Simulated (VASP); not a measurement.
## BN: single point with LDA

BN:

```
CELL_PARAMETERS angstrom
0.00000 1.80780 1.79192
1.80780 0.00000 1.79192
1.80780 1.80780 0.00000
ATOMIC_POSITIONS crystal
B 0.00000 0.00000 0.00000
N 0.25000 0.25000 0.25000
```

This cell differs from its parent crystal: strained cell.

```yaml
Program: VASP 6.6.1
Task: single point
Functional: LDA
Potentials_or_basis: VASP PAW LDA potentials, release 64 (B, N)
Cutoff: 600 eV
k_mesh: 10 × 10 × 10
Occupations: gaussian, width 0.02 eV
Spin: no spin polarisation
Dipole_correction: no
Further_INCAR_settings: ALGO = Normal; EDIFF = 1e-06; NBANDS = 11
```

- Pressure: -7.2 GPa
- Band gap on the k mesh: 4.19 eV (least direct gap 8.62 eV)

Stress tensor (GPa, compression positive):
```
-9.02  0.00  0.00
 0.00 -9.02  0.00
 0.00  0.00 -3.61
```

Levels at points of the mesh, in eV from the valence-band top:
```csv
k point,band 1,band 2,band 3,band 4,band 5,band 6,band 7,band 8,band 9
"(0.00, 0.00, 0.00)",-20.22,-0.09,-0.09,0.00,8.62,8.69,8.69,10.52,24.59
"(0.50, 0.00, 0.00)",-15.90,-10.85,-2.09,-1.95,10.20,10.50,10.66,15.04,23.14
"(0.50, 0.50, 0.00)",-14.44,-8.91,-5.11,-5.11,4.19,9.00,17.78,17.78,20.71
"(0.50, 0.00, 0.50)",-14.55,-9.04,-4.99,-4.98,4.35,9.20,17.69,17.82,20.53
```

Run time: 10 s on 1 thread of Intel(R) Xeon(R) Processor (Emerald Rapids), with other jobs on the host, peak memory 0.12 GiB.

Caveat: the cell differs from its parent crystal (strained cell); the stress differs along the axes, from -9 to -4 GPa. A k mesh can miss the band edges.
